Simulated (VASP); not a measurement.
# Ag in VASP: notebook

The runs below take Ag through single point, relaxation of cell and atoms, with r2SCAN.

Everything below comes from runs of VASP 6.6.1. Logs are shortened: lines on timing, memory, paths and dates and some standing lists are left out, and cuts for length are marked.

### 1 The cell of the first run

It takes space group R-3m (No. 166, trigonal). The conventional cell has a = 4.571 Å, b = 4.571 Å, c = 2.905 Å, α = 90.00°, β = 90.00°, γ = 120.00°. Within 3.7 Å of Ag (site symmetry -3m) lie 14 Ag at 2.81 to 3.27 Å.

### 2 Single point, r2SCAN

POSCAR reads:

```
Ag
1.0
    4.5711295683      0.0000000000      0.0000000000
   -2.2855647842      3.9587143301      0.0000000000
    0.0000000000      0.0000000000      2.9046960062
Ag
3
Direct
    0.3333333273      0.0000000000      0.3333333333
    0.0000000000      0.3333333273      0.6666666667
    0.6666666727      0.6666666727      0.0000000000
```

INCAR.step1 reads:

```
  PREC = Accurate
  ENCUT = 520
  ISMEAR = 0
  SIGMA = 0.1
  LREAL = F
  LASPH = T
  NELM = 100
  NBANDS = 24
  GGA = PE
  ALGO = Normal
  EDIFF = 1E-4
  LWAVE = T
  LCHARG = F
```

INCAR.step2 reads:

```
  PREC = Accurate
  ENCUT = 520
  EDIFF = 1E-6
  ISMEAR = 0
  SIGMA = 0.1
  LREAL = F
  LASPH = T
  NELM = 100
  ALGO = Normal
  ISIF = 2
  LWAVE = F
  LCHARG = T
  METAGGA = R2SCAN
  LMIXTAU = T
  LELF = T
  LVHAR = T
  NBANDS = 24
  ISTART = 1
```

KPOINTS reads:

```
Automatic mesh
0
Gamma
  6 6 4
```

Potentials or basis: VASP PAW PBE potentials, release 64 (Ag).

On the command line:

```sh
> cat potpaw_PBE.64/Ag/POTCAR > POTCAR
> cp INCAR.step1 INCAR
> mpirun -np 1 vasp_std > vasp.out
> cp INCAR.step2 INCAR
> mpirun -np 1 vasp_std > vasp.out
```

OUTCAR:

```text
PREC = Accurate
   ENCUT = 520
   EDIFF = 1E-6
   ISMEAR = 0
   LREAL = F
   LASPH = T
   NELM = 100
   ISIF = 2
   METAGGA = R2SCAN
   ISTART = 1

 ion  position               nearest neighbor table
   1  0.333  0.000  0.333-   3 2.81   2 2.81   3 2.81   3 2.81   2 2.81   2 2.81   2 3.27   3 3.27
                             2 3.27   2 3.27   3 3.27   3 3.27
   2  0.000  0.333  0.667-   3 2.81   1 2.81   3 2.81   3 2.81   1 2.81   1 2.81   1 3.27   3 3.27
                             1 3.27   1 3.27   3 3.27   3 3.27
   3  0.667  0.667  0.000-   2 2.81   1 2.81   1 2.81   2 2.81   1 2.81   2 2.81   2 3.27   1 3.27
                             1 3.27   2 3.27   2 3.27   1 3.27

  LATTYP: Found a hexagonal cell.
 ALAT       =     4.5711295683
 C/A-ratio  =     0.6354438138

  Lattice vectors:

 A1 = (   4.5711295683,   0.0000000000,   0.0000000000)
 A2 = (  -2.2855647842,   3.9587143301,   0.0000000000)
 A3 = (   0.0000000000,   0.0000000000,   2.9046960062)

Analysis of symmetry for initial positions (statically):
=====================================================================
 Subroutine PRICEL returns following result:

  LATTYP: Found a trigonal (rhomboedric) cell.
 ALAT       =     2.8111471208
 COS(alpha) =    -0.3220561292

  Lattice vectors:

 A1 = (  -2.2855647841,  -1.3195713478,  -0.9682320023)
 A2 = (  -0.0000000000,   2.6391428390,  -0.9682320020)
 A3 = (   2.2855647842,  -1.3195714911,  -0.9682320020)

   3 primitive cells build up your supercell.

 Routine SETGRP: Setting up the symmetry group for a
 hexagonal supercell.

 Subroutine GETGRP returns: Found 12 space group operations
 (whereof  2 operations were pure point group operations)
 out of a pool of 24 trial point group operations.

The static configuration has the point symmetry C_2 .
 The point group associated with its full space group is D_3d.

Analysis of symmetry for dynamics (positions and initial velocities):
=====================================================================
 Subroutine PRICEL returns following result:

  LATTYP: Found a trigonal (rhomboedric) cell.
 ALAT       =     2.8111471208
 COS(alpha) =    -0.3220561292

  Lattice vectors:

 A1 = (  -2.2855647841,  -1.3195713478,  -0.9682320023)
 A2 = (  -0.0000000000,   2.6391428390,  -0.9682320020)
 A3 = (   2.2855647842,  -1.3195714911,  -0.9682320020)

   3 primitive cells build up your supercell.

 Routine SETGRP: Setting up the symmetry group for a
 hexagonal supercell.
[... 100 lines left out ...]
   LASPH  =      T    aspherical Exc in radial PAW
   ENCUT  =  520.0 eV  38.22 Ry    6.18 a.u.   8.50  8.50  5.40*2*pi/ulx,y,z
   NELM   =    100;   NELMIN=  2; NELMDL=  0     # of ELM steps
   EDIFF  = 0.1E-05   stopping-criterion for ELM
   LREAL  =      F    real-space projection
   EDIFFG = 0.1E-04   stopping-criterion for IOM
   NSW    =      0    number of steps for IOM
   IBRION =     -1    ionic relax: 0-MD 1-quasi-New 2-CG
   NFREE  =      0    steps in history (QN), initial steepest desc. (CG)
   ISIF   =      2    stress and relaxation
   ISYM   =      2    0-nonsym 1-usesym 2-fastsym
   POTIM  = 0.5000    time-step for ionic-motion
   TEBEG  =    0.0;   TEEND  =   0.0 temperature during run
   PSTRESS=    0.0 pullay stress
   NELECT =      33.0000    total number of electrons
   NUPDOWN=      -1.0000    fix difference up-down
   EMIN   =  10.00;   EMAX   =-10.00  energy-range for DOS
   EFERMI =   0.00;   METHOD = LEGACY
   ISMEAR =     0;   SIGMA  =   0.10  broadening in eV -4-tet -1-fermi 0-gaus
   EFERMI_NEDOS =   21; number of points for ismear=-14 and -15
   IALGO  =     38    algorithm
   IMIX   =      4    mixing-type and parameters
     AMIX     =   0.40;   BMIX     =  1.00
     AMIX_MAG =   1.60;   BMIX_MAG =  1.00
  volume/ion in A,a.u.               =      17.52       118.24
  Fermi-wavevector in a.u.,A,eV,Ry     =   1.401802  2.649022 26.736114  1.965049
  Thomas-Fermi vector in A             =   2.524627
   LORBIT       =      0    0 simple, 1 ext, 2 COOP (PROOUT), +10 PAW based schemes
   METAGGA = R2SCAN    functional components
   LHFCALC =     F    Hartree Fock is set to
   AEXX    =    0.0000 exact exchange contribution
   IVDW    =     0    specifies the selected vdW correction
   LEPSILON=     F    determine dielectric tensor
   LRPA    =     F    only Hartree local field effects (RPA)
 non-spin polarized calculation
 Gauss-broadening in eV      SIGMA  =   0.10
  energy-cutoff  :      520.00
  volume of cell :       52.56
 maximum number of plane-waves:      1438
 NGX is ok and might be reduce to    36

 number of electron      32.9999998 magnetization

 Free energy of the ion-electron system (eV)
  ---------------------------------------------------
  ext. energy  EPLUGINS =         0.00000000
  ---------------------------------------------------
  free energy    TOTEN  =       -63.84054194 eV

  energy without entropy =      -63.83321209  energy(sigma->0) =      -63.83687702

 E-fermi :   8.0750     XC(G=0): -12.7760

 val. band max:        8.0480203672   @ k =   0.1667   0.1667   0.5000
 cond. band min:       8.0867295419   @ k =   0.3333   0.0000   0.2500
 fundamental gap:      0.0387091748
 Fermi energy:         8.0750033990

 k-point     1 :       0.0000    0.0000    0.0000
  band No.  band energies     occupation
      1       0.3195      2.00000
      2       2.1940      2.00000
      3       2.1940      2.00000
      4       2.7953      2.00000
      5       2.7953      2.00000
      6       2.8974      2.00000
[... 637 lines left out ...]
     23      20.4554      0.00000
     24      20.4554      0.00000

------------------------ aborting loop because EDIFF is reached ----------------------------------------

  FORCE on cell =-STRESS in cart. coord.  units (eV):
  Direction    XX          YY          ZZ          XY          YZ          ZX
  --------------------------------------------------------------------------------------
  -------------------------------------------------------------------------------------
  Total        0.0633331      0.0633331     -0.0110314     -0.0000000      0.0000000      0.0000000
  in kB        1.9304690      1.9304690     -0.3362495     -0.0000000      0.0000000      0.0000000
  external PRESSURE =       1.1748962 kB  Pullay stress =       0.0000000 kB

 VOLUME and BASIS-vectors are now :
 -----------------------------------------------------------------------------
  energy-cutoff  :      520.00
  volume of cell :       52.56
      direct lattice vectors                 reciprocal lattice vectors
     4.571129568  0.000000000  0.000000000     0.218764309  0.126303633  0.000000000
    -2.285564784  3.958714330  0.000000000     0.000000000  0.252607265  0.000000000
     0.000000000  0.000000000  2.904696006     0.000000000  0.000000000  0.344270105

 POSITION                                       TOTAL-FORCE (eV/Angst)
 -----------------------------------------------------------------------------------
      1.52371      0.00000      0.96823         0.000000      0.000000     -0.000000
     -0.76185      1.31957      1.93646         0.000000     -0.000000     -0.000000
      1.52371      2.63914      0.00000        -0.000000     -0.000000      0.000000
 -----------------------------------------------------------------------------------
    total drift:                                0.000016      0.000017     -0.000000

  FREE ENERGIE OF THE ION-ELECTRON SYSTEM (eV)
  ---------------------------------------------------
  free  energy   TOTEN  =       -63.8405419429 eV

  energy  without entropy=      -63.8332120925  energy(sigma->0) =      -63.83687702
```

OSZICAR.step1:

```text
N       E                     dE             d eps       ncg     rms          rms(c)
DAV:   1     0.205792565957E+03    0.20579E+03   -0.16656E+04  1152   0.134E+03
DAV:   2    -0.535186016407E+01   -0.21114E+03   -0.19834E+03  1232   0.310E+02
DAV:   3    -0.863960372190E+01   -0.32877E+01   -0.32771E+01  1368   0.448E+01
DAV:   4    -0.865018890073E+01   -0.10585E-01   -0.10584E-01  1264   0.242E+00
DAV:   5    -0.865028619452E+01   -0.97294E-04   -0.97292E-04  1408   0.256E-01    0.851E+00
DAV:   6    -0.794700069889E+01    0.70329E+00   -0.19970E+00  1192   0.129E+01    0.565E+00
DAV:   7    -0.792582268686E+01    0.21178E-01   -0.23252E-02  1272   0.118E+00    0.319E+00
DAV:   8    -0.791776490325E+01    0.80578E-02   -0.17246E-03  1232   0.316E-01    0.128E-01
DAV:   9    -0.791779125235E+01   -0.26349E-04   -0.27831E-05   840   0.408E-02
   1 F= -.79177913E+01 E0= -.79141763E+01  d E =-.722994E-02
```

It took 70 s on 1 thread of Intel Xeon Platinum 8375C at 2.90GHz (Ice Lake), shared host; peak memory 0.18 GiB.

What came out:

| Quantity | Value |
| --- | --- |
| Free energy | -63.8405 eV |
| Pressure | 0.1 GPa |
| Band gap on the k mesh | zero (an odd number of electrons rules out a gap without spin polarisation) |

Caveat: the k points lie up to 0.54 Å⁻¹ apart, too coarse for converged energies and pressures of a metal; the PAW data sets were made with another functional, which shifts forces and pressure a little.

### 3 Single point, r2SCAN

POSCAR reads:

```
Ag
1.0
   -1.6338609535      1.6338609535      1.6338609535
    1.6338609535     -1.6338609535      1.6338609535
    1.6338609535      1.6338609535     -1.6338609535
Ag
1
Direct
    0.0000000000      0.0000000000      0.0000000000
```

INCAR.step1 reads:

```
SYSTEM = Ag
PREC = Accurate
ENCUT = 520
ISMEAR = 0
SIGMA = 0.1
LREAL = .False.
LASPH = .True.
NELM = 60
NBANDS = 12
GGA = PE
ALGO = Normal
EDIFF = 1E-4
LWAVE = .True.
LCHARG = .False.
```

INCAR.step2 reads:

```
SYSTEM = Ag
PREC = Accurate
ENCUT = 520
EDIFF = 1E-7
ISMEAR = 0
SIGMA = 0.1
LREAL = .False.
LASPH = .True.
NELM = 60
ALGO = Normal
ISIF = 2
LWAVE = .False.
LCHARG = .False.
METAGGA = R2SCAN
LMIXTAU = .True.
NBANDS = 12
ISTART = 1
```

KPOINTS reads:

```
regular mesh
0
Gamma
  24 24 24
  0 0 0
```

Potentials or basis: VASP PAW PBE potentials, release 64 (Ag).

On the command line:

```sh
> cat potpaw_PBE.64/Ag/POTCAR > POTCAR
> cp INCAR.step1 INCAR
> mpirun -np 1 vasp_std > vasp.out
> cp INCAR.step2 INCAR
> mpirun -np 1 vasp_std > vasp.out
```

OUTCAR:

```text
SYSTEM = Ag
   PREC = Accurate
   ENCUT = 520
   EDIFF = 1E-7
   ISMEAR = 0
   LREAL = .False.
   LASPH = .True.
   NELM = 60
   ISIF = 2
   METAGGA = R2SCAN
   ISTART = 1

 ion  position               nearest neighbor table
   1  0.000  0.000  0.000-

  LATTYP: Found a body centered cubic cell.
 ALAT       =     3.2677219070

  Lattice vectors:

 A1 = (  -1.6338609535,   1.6338609535,   1.6338609535)
 A2 = (   1.6338609535,  -1.6338609535,   1.6338609535)
[... 540 lines left out ...]
     12      33.4317      0.00000

 [... further k-points ...]

------------------------ aborting loop because EDIFF is reached ----------------------------------------

  FORCE on cell =-STRESS in cart. coord.  units (eV):
  Direction    XX          YY          ZZ          XY          YZ          ZX
  --------------------------------------------------------------------------------------
  -------------------------------------------------------------------------------------
  Total        0.0098592      0.0098592      0.0098592      0.0000000      0.0000000      0.0000000
  in kB        0.9054102      0.9054102      0.9054102      0.0000000      0.0000000      0.0000000
  external PRESSURE =       0.9054102 kB  Pullay stress =       0.0000000 kB

 VOLUME and BASIS-vectors are now :
 -----------------------------------------------------------------------------
  energy-cutoff  :      520.00
  volume of cell :       17.45
      direct lattice vectors                 reciprocal lattice vectors
    -1.633860953  1.633860953  1.633860953     0.000000000  0.306023593  0.306023593
     1.633860953 -1.633860953  1.633860953     0.306023593  0.000000000  0.306023593
     1.633860953  1.633860953 -1.633860953     0.306023593  0.306023593  0.000000000

 POSITION                                       TOTAL-FORCE (eV/Angst)
 -----------------------------------------------------------------------------------
      0.00000      0.00000      0.00000         0.000000     -0.000000     -0.000000
 -----------------------------------------------------------------------------------
    total drift:                                0.000000      0.000000     -0.000000

  FREE ENERGIE OF THE ION-ELECTRON SYSTEM (eV)
  ---------------------------------------------------
  free  energy   TOTEN  =       -21.3239109297 eV

  energy  without entropy=      -21.3218347303  energy(sigma->0) =      -21.32287283
```

It took 3.1 min on 1 thread of Intel Xeon Platinum 8375C at 2.90GHz (Ice Lake), shared host; peak memory 0.21 GiB.

What came out:

| Property | Result |
| --- | --- |
| Free energy | -21.3239 eV |
| Pressure | 0.1 GPa |
| Band gap on the k mesh | zero (an odd number of electrons rules out a gap without spin polarisation) |

Caveat: the PAW data sets were made with another functional, which shifts forces and pressure a little.

### 4 Relaxation of cell and atoms, r2SCAN

POSCAR reads:

```
Ag
1.0
   -1.6333287372      1.6333287372      1.6333287372
    1.6333287372     -1.6333287372      1.6333287372
    1.6333287372      1.6333287372     -1.6333287372
Ag
1
Direct
    0.0000000000      0.0000000000      0.0000000000
```

Edit INCAR.step1 of step 3 so:

```diff
@@ -2,3 +2,3 @@
 PREC = Accurate
-ENCUT = 520
+ENCUT = 600
 ISMEAR = 0
@@ -8,3 +8,2 @@
 NELM = 60
-NBANDS = 12
 GGA = PE
```

INCAR.step2 reads:

```
SYSTEM = Ag
PREC = Accurate
ENCUT = 600
EDIFF = 1E-6
ISMEAR = 0
SIGMA = 0.1
LREAL = .False.
LASPH = .True.
NELM = 60
ALGO = Normal
ISIF = 3
LWAVE = .False.
LCHARG = .False.
METAGGA = R2SCAN
LMIXTAU = .True.
IBRION = 2
NSW = 100
EDIFFG = -0.01
ISTART = 1
```

KPOINTS is that of step 3.

On the command line:

```sh
> cat potpaw_PBE.64/Ag/POTCAR > POTCAR
> cp INCAR.step1 INCAR
> mpirun -np 1 vasp_std > vasp.out
> cp INCAR.step2 INCAR
> mpirun -np 1 vasp_std > vasp.out
```

It took 4.3 min on 1 thread of Intel Xeon Platinum 8375C at 2.90GHz (Ice Lake), shared host; peak memory 0.22 GiB.

Results (log left out):

- Free energy: -21.3236 eV
- Relaxed volume: 17.46 Å³/atom
- Relaxed cell: a = 2.831 Å, b = 2.831 Å, c = 2.831 Å, α = 109.47°, β = 109.47°, γ = 109.47°
- Space group after relaxing (to 0.1 Å): Im-3m (No. 229)
- Energy gained by relaxing: 0.0 meV/atom
- Ionic steps: 3
- Pressure after relaxing: 0.0 GPa
- Band gap on the k mesh: zero (an odd number of electrons rules out a gap without spin polarisation)

Final structure:
```cif
data_structure
_symmetry_space_group_name_H-M 'P 1'
_symmetry_Int_Tables_number 1
_cell_length_a 2.8306
_cell_length_b 2.8306
_cell_length_c 2.8306
_cell_angle_alpha 109.471
_cell_angle_beta 109.471
_cell_angle_gamma 109.471
_cell_volume 17.46
loop_
_atom_site_label
_atom_site_type_symbol
_atom_site_fract_x
_atom_site_fract_y
_atom_site_fract_z
_atom_site_occupancy
Ag1 Ag 0.00000 0.00000 0.00000 1
```

Levels at points of the mesh, in eV from the Fermi level:
```
           k point  band 4  band 5  band 6  band 7  band 8  band 9
(0.00, 0.00, 0.00)   -5.20   -3.89   -3.89   18.60   18.60   18.60
(0.50, 0.00, 0.00)   -3.78   -2.89    0.04    4.13   13.79   14.87
(0.50, 0.50, 0.50)   -3.13   -3.13    7.15    7.15    7.15   12.97
```

Caveat: the PAW data sets were made with another functional, which shifts forces and pressure a little.

### 5 Overview

```tsv
task	cell	k mesh	cutoff (eV)	gap on the mesh (eV)	pressure (GPa)
single point	a = 4.571, b = 4.571, c = 2.905 Å, angles 90.0, 90.0, 120.0°, 3 atoms, atomic positions A	6 × 6 × 4	520	none	0.1
single point	a = 2.830 Å, angles 109.5°, 1 atom, atomic positions B	24 × 24 × 24	520	none	0.1
relaxation of cell and atoms	relaxed from a = 2.829 Å, angles 109.5°, 1 atom, atomic positions B	24 × 24 × 24	600	none	0.0
```

Alike in all rows: level r2SCAN; potentials or basis VASP PAW PBE potentials, release 64 (Ag); no spin polarisation; smearing gaussian 0.1 eV.

Caveats: some runs use coarse meshes; the PAW data sets were made with another functional, which shifts forces and pressure a little.

Total energies depend on the potentials used, so only differences within one code and one set of settings carry meaning.

The gap in the log of VASP goes by the Fermi energy; the results here count the filled bands.